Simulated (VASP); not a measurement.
# Ga2SbP3 in VASP: notebook, part 2 of 2

VASP 6.6.1. Earlier steps stand in the parts before.

## Step 3: Relaxation of cell and atoms, PBEsol

Input file INCAR:

```
SYSTEM = Ga2SbP3
  PREC = Accurate
  ENCUT = 600
  EDIFF = 1E-6
  ISMEAR = -1
  SIGMA = 0.05
  LREAL = .FALSE.
  LASPH = .TRUE.
  NELM = 100
  ALGO = Normal
  ISIF = 3
  LWAVE = .FALSE.
  LCHARG = .FALSE.
  GGA = PS
  IBRION = 2
  NSW = 100
  EDIFFG = -0.01
```

Input file KPOINTS:

```
Automatic mesh
0
G
  4 4 2
  0 0 0
```

Input file POSCAR:

```
Ga2SbP3
1.0
    2.5619045402     -5.7636466401     -0.0029524796
    2.6197619105      5.7896099716     -0.0537180030
   -0.0853451225     -0.0343077624      7.8841506186
Ga Sb P
4 2 6
Direct
    0.6306830618      0.3529491752      0.2457026315
    0.3567268421      0.6417446040      0.2528834595
    0.6484901859      0.3643486753      0.7438290680
    0.3612555384      0.6359913291      0.7506609989
    0.0132746812      0.0098742404      0.0003862665
    0.0066355968      0.0093845949      0.5006032021
    0.1685301945      0.8506848999      0.2519764709
    0.8365505470      0.1473662487      0.2444713071
    0.4993200284      0.5002402597      0.0030528789
    0.1482924605      0.8439969886      0.7529630273
    0.8347974889      0.1466956952      0.7495600004
    0.4987396066      0.4885808142      0.5026770848
```

Potentials or basis: VASP PAW PBE potentials, release 64 (Ga_d, Sb, P).

Started as:

```console
$ cat potpaw_PBE.64/Ga_d/POTCAR potpaw_PBE.64/Sb/POTCAR potpaw_PBE.64/P/POTCAR > POTCAR
$ mpirun -np 1 vasp_std > vasp.out
```

OUTCAR:

```text
SYSTEM = Ga2SbP3
   PREC = Accurate
   ENCUT = 600
   EDIFF = 1E-6
   ISMEAR = -1
   LREAL = .FALSE.
   LASPH = .TRUE.
   NELM = 100
   ISIF = 3
   GGA = PS
   IBRION = 2
   NSW = 100
   EDIFFG = -0.01

 ion  position               nearest neighbor table
   1  0.631  0.353  0.246-   8 2.38   9 2.51   7 2.51  12 2.54   7 2.69
   2  0.357  0.642  0.253-   7 2.30   9 2.55   8 2.56  12 2.62   8 2.63
   3  0.648  0.364  0.744-  11 2.34  12 2.48  10 2.54   9 2.61  10 2.65
   4  0.361  0.636  0.751-  10 2.43  12 2.54   9 2.55  11 2.56  11 2.64
   5  0.013  0.010  0.000-   9 2.53  10 2.60   8 2.64   9 2.65  11 2.70   7 2.70
   6  0.007  0.009  0.501-  12 2.52  11 2.64  12 2.67  10 2.68   7 2.69   8 2.70
   7  0.169  0.851  0.252-   2 2.30   1 2.51   6 2.69   1 2.69   5 2.70
   8  0.837  0.147  0.244-   1 2.38   2 2.56   2 2.63   5 2.64   6 2.70
   9  0.499  0.500  0.003-   1 2.51   5 2.53   4 2.55   2 2.55   3 2.61   5 2.65
  10  0.148  0.844  0.753-   4 2.43   3 2.54   5 2.60   3 2.65   6 2.68
  11  0.835  0.147  0.750-   3 2.34   4 2.56   4 2.64   6 2.64   5 2.70
  12  0.499  0.489  0.503-   3 2.48   6 2.52   1 2.54   4 2.54   2 2.62   6 2.67

  LATTYP: Found a triclinic cell.
[... 341 lines left out ...]

 number of electron      91.9999980 magnetization

------------------------ aborting loop because EDIFF is reached ----------------------------------------
[... 87 lines left out ...]
--------------------------------------- Ionic step       25  -------------------------------------------

 number of electron      91.9999980 magnetization

 Free energy of the ion-electron system (eV)
  ---------------------------------------------------
  ext. energy  EPLUGINS =         0.00000000
  ---------------------------------------------------
  free energy    TOTEN  =       -56.44444344 eV

  energy without entropy =      -56.41100207  energy(sigma->0) =      -56.42772275

 E-fermi :   6.3304     XC(G=0): -10.3158

 val. band max:        6.2908756197   @ k =   0.2500   0.2500   0.5000
 cond. band min:       6.3598288086   @ k =   0.2500   0.0000   0.0000
 fundamental gap:      0.0689531889
 Fermi energy:         6.3303819180

 k-point     1 :       0.0000    0.0000    0.0000
  band No.  band energies     occupation
      1      -8.6861      2.00000
      2      -8.6457      2.00000
      3      -8.6338      2.00000
      4      -8.6259      2.00000
      5      -8.6255      2.00000
      6      -8.6098      2.00000
[... 1188 lines left out ...]
  FREE ENERGIE OF THE ION-ELECTRON SYSTEM (eV)
  ---------------------------------------------------
  free  energy   TOTEN  =       -56.4444434351 eV

  energy  without entropy=      -56.4110020717  energy(sigma->0) =      -56.42772275

 reached required accuracy - stopping structural energy minimisation
```

Wall time 2.4 h (1 thread of Oxide Virtual Turin-like, shared host); peak memory 0.6 GiB.

Results:

* Free energy: -56.4444 eV
* Relaxed volume: 20.19 Å³/atom
* Relaxed cell: a = 6.369 Å, b = 6.371 Å, c = 7.928 Å, α = 90.04°, β = 89.96°, γ = 131.14°
* Space group after relaxing (to 0.1 Å): Cmmm (No. 65)
* Energy gained by relaxing: 18.7 meV/atom
* Ionic steps: 25
* Pressure after relaxing: 0.0 GPa
* Largest force after relaxing: 0.008 eV/Å
* Band gap on the k mesh: zero (bands 46 and 47 overlap by 1.43 eV)

Forces on the atoms (eV/Å):
```
Ga   0.007 -0.003  0.001
Ga   0.003  0.000  0.000
Ga  -0.008  0.000  0.000
Ga   0.000  0.004 -0.001
Sb   0.002  0.001 -0.001
Sb   0.001  0.000  0.000
P    0.000  0.000  0.001
P   -0.005  0.004 -0.001
P    0.002 -0.001  0.000
P    0.000 -0.004  0.001
P   -0.002 -0.001 -0.001
P    0.001  0.001  0.001
```

The path:
```
step  energy change (eV)  largest force (eV/Å)  pressure (GPa)  volume (Å³)
   1              0.0000                0.9947            2.57       235.95
   2             -0.1634                0.2280           -1.53       246.84
   3             -0.1713                0.2999           -0.87       244.77
   4             -0.2036                0.1699           -0.05       242.25
   5             -0.2069                0.1478            0.34       241.12
   6             -0.2163                0.1031            0.09       241.93
   7             -0.2181                0.0937           -0.08       242.47
   8             -0.2219                0.0524           -0.01       242.35
   9             -0.2230                0.0395            0.03       242.25
  10             -0.2231                0.0421            0.02       242.23
  11             -0.2239                0.0253           -0.02       242.35
  12             -0.2239                0.0242           -0.03       242.38
  13             -0.2242                0.0178            0.04       242.20
  14             -0.2242                0.0185            0.05       242.16
  15             -0.2243                0.0143           -0.06       242.41
  16             -0.2243                0.0160           -0.03       242.39
  17             -0.2243                0.0148           -0.06       242.40
  18             -0.2244                0.0131           -0.02       242.35
  19             -0.2244                0.0144           -0.03       242.34
  20             -0.2245                0.0173           -0.01       242.31
  21             -0.2245                0.0116            0.02       242.23
  22             -0.2245                0.0107            0.02       242.21
  23             -0.2245                0.0126            0.03       242.17
  24             -0.2246                0.0108           -0.02       242.26
  25             -0.2246                0.0082           -0.03       242.28
```

Final structure:
```
Ga Sb P
1.0
     2.63334   -5.79938    0.00224
     2.63567    5.79987   -0.00179
    -0.00096   -0.00281    7.92843
Ga Sb P
4 2 6
Direct
  0.63781 0.35909 0.24996
  0.36134 0.63817 0.24979
  0.64493 0.36620 0.74949
  0.36352 0.64030 0.75027
  0.00089 0.99908 0.99992
  0.00014 0.00006 0.49992
  0.15260 0.84469 0.24998
  0.84628 0.15223 0.24984
  0.49963 0.49829 0.99987
  0.15215 0.84423 0.74938
  0.84467 0.15077 0.75043
  0.49934 0.49876 0.49991
```

Levels at points of the mesh, in eV from the Fermi level:
```
           k point  band 44  band 45  band 46  band 47  band 48  band 49
(0.00, 0.00, 0.00)    -1.09    -0.91    -0.55    -0.51     0.42     0.90
(0.50, 0.00, 0.00)    -0.36    -0.20    -0.09     0.71     0.90     1.13
(0.00, 0.50, 0.00)    -0.36    -0.19    -0.10     0.71     0.90     1.13
(0.50, 0.50, 0.00)    -1.60    -1.35    -1.26    -0.65     0.40     1.08
(0.00, 0.00, 0.50)    -1.63    -1.06    -1.06     0.92     0.92     1.84
(0.50, 0.00, 0.50)    -0.82     0.43     0.44     0.77     0.77     2.07
(0.00, 0.50, 0.50)    -0.83     0.44     0.45     0.77     0.77     2.07
(0.50, 0.50, 0.50)    -2.16    -1.79    -1.78     0.69     0.69     1.50
```

Caveat: the k points lie up to 0.40 Å⁻¹ apart in the final cell, too coarse for converged energies and pressures of a metal; the PAW data sets were made with another functional, which shifts forces and pressure a little; spin-orbit coupling is left out, which moves the levels of the heavy elements.

The gap in the log of VASP goes by the Fermi energy; the results here count the filled bands.